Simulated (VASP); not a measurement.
## Mn: single point with revPBE

The system is Mn.

```
Mn
1.0
     3.76229    0.00000    0.00000
    -1.88114    3.25824    0.00000
     0.00000    0.00000    2.35869
Mn
3
Direct
  0.00000 0.00000 0.00000
  0.33333 0.66667 0.50000
  0.66667 0.33333 0.50000
```

This cell differs from its parent crystal: volume scaled by 0.88.

```
Program                : VASP 6.6.1
Task                   : single point
Functional             : revPBE
Potentials or basis    : VASP PAW PBE potentials, release 64 (Mn_pv)
Cutoff                 : 520 eV
k mesh                 : 10 × 10 × 14
Occupations            : fermi-dirac, width 0.1 eV
Spin                   : no spin polarisation
Dipole correction      : no
Further INCAR settings : ALGO = Normal; EDIFF = 1e-07; NBANDS = 26
```

| Quantity | Value |
| --- | --- |
| Pressure | 44.5 GPa |

Stress tensor (GPa, compression positive):
```
45.54  0.00  0.00
 0.00 45.54  0.00
 0.00  0.00 42.45
```

Levels at points of the mesh, in eV from the Fermi level:
| k point | band 15 | band 16 | band 17 | band 18 | band 19 | band 20 | band 21 | band 22 | band 23 | band 24 |
| --- | --- | --- | --- | --- | --- | --- | --- | --- | --- | --- |
| (0.00, 0.00, 0.00) | -2.49 | -1.95 | -1.31 | -0.66 | -0.66 | -0.13 | -0.13 | -0.01 | -0.01 | 2.27 |
| (0.50, 0.00, 0.00) | -2.70 | -1.81 | -1.30 | -1.13 | 0.06 | 0.16 | 1.40 | 1.48 | 1.63 | 1.66 |
| (0.00, 0.00, 0.50) | -3.10 | -0.79 | -0.79 | -0.76 | -0.76 | 1.61 | 1.61 | 2.06 | 2.06 | 2.79 |
| (0.50, 0.00, 0.50) | -2.42 | -1.61 | -0.79 | -0.76 | 0.12 | 0.48 | 1.30 | 1.78 | 2.03 | 2.59 |

Run time: 37 s on 1 thread of Intel(R) Xeon(R) 6975P-C (Granite Rapids), on a shared host, peak memory 0.18 GiB.

Caveat: the PAW data sets were made with another functional, which shifts forces and pressure a little; the run has no spin polarisation. Spin polarisation is off, so any magnetic state and its effect on volume and gap are missing.
